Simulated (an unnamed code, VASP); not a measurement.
CuO: VASP beside the unnamed code

INCAR

```
SYSTEM = CuO
PREC = Accurate ; ENCUT = 820
EDIFF = 1E-6 ; ISMEAR = -1
SIGMA = 0.05 ; LREAL = .FALSE.
LASPH = .TRUE. ; NELM = 120
ALGO = Normal ; ISIF = 2
LWAVE = .FALSE. ; LCHARG = .TRUE.
GGA = CA ; LELF = .TRUE.
LVHAR = .TRUE. ; NBANDS = 33
GGA_COMPAT = .FALSE.
```

File KPOINTS:

```
Automatic mesh
0
G
  9 9 5
  0 0 0
```

The input POSCAR:

```
CuO
1.0
    2.0171679519     -2.1818894341      0.0000000000
    2.0171679519      2.1818894341      0.0000000000
    0.0000000000      0.0000000000      5.2237769386
Cu O
2 2
Direct
    0.5000000000      0.0000000000      0.0000000000
    0.0000000000      0.5000000000      0.5000000000
    0.5000000000      0.5000000000      0.2500000000
    0.5000000000      0.5000000000      0.7500000000
```

The input input.yaml:

```yaml
crystal:
  lattice:
    - [2.0171679519, -2.1818894341, 0.0]
    - [2.0171679519, 2.1818894341, 0.0]
    - [0.0, 0.0, 5.2237769386]
  atoms:
    - { symbol: Cu, position: [0.5, 0.0, 0.0] }
    - { symbol: Cu, position: [0.0, 0.5, 0.5] }
    - { symbol: O, position: [0.5, 0.5, 0.25] }
    - { symbol: O, position: [0.5, 0.5, 0.75] }
hamiltonian:
  xc: lda
  pseudopotentials: { kind: paw }
kpoints:
  mp_grid: { grid: [9, 9, 5] }
scf:
  occupations: { method: fermi_dirac, width: 0.05 }
output:
  forces: true
  stress: true
  eigenvalues: true
  write_density: true
  write_potential: true
  elf: true
  volumetric_format: npy
```

Alike in both runs: task single point; functional LDA; k mesh 9 × 9 × 5; occupations fermi-dirac, width 0.05 eV; no spin polarisation.

```csv
,VASP,unnamed code
version,VASP 6.6.1,unnamed code
potentials or method,"VASP PAW LDA potentials, release 64 (Cu_sv_GW, O)",unnamed-code PAW
plane-wave cutoff (eV),820,420
valence electrons in the cell,50,50
```

```csv
,VASP,unnamed code,unnamed code less VASP
gap on the k mesh at the Fermi level (eV),none,none,-
pressure (GPa),-17.3,-17.0,+0.36
"traceless stress, the component that is largest in VASP (GPa)",-3.95,-4.09,-0.144
```

LDA's correlation is that of Perdew and Zunger in VASP and of Perdew and Wang (1992) in the unnamed code. A gap of «none» marks a metal or a gap that the smearing closes.

Cost of the runs:

|  | VASP | unnamed code |
| --- | --- | --- |
| wall time | not given | 3.6 s |
| run on | 1 core | 2 threads |
| processor | Intel Xeon Platinum 8259CL (Skylake/Cascade Lake) | Arm Neoverse V2 |
| launch command | `mpirun -np 1 vasp_std > vasp.out` | `dft run input.yaml --threads 2 --pin off --max-ram 5632MiB --backend cpu --events-out ev --progress --plain --runs-dir out` |

Each run was timed once on a host shared with other jobs, which can slow it. A run may also have computed things that aren't shown. The unnamed code was a development build. These times show the scale of the cost.
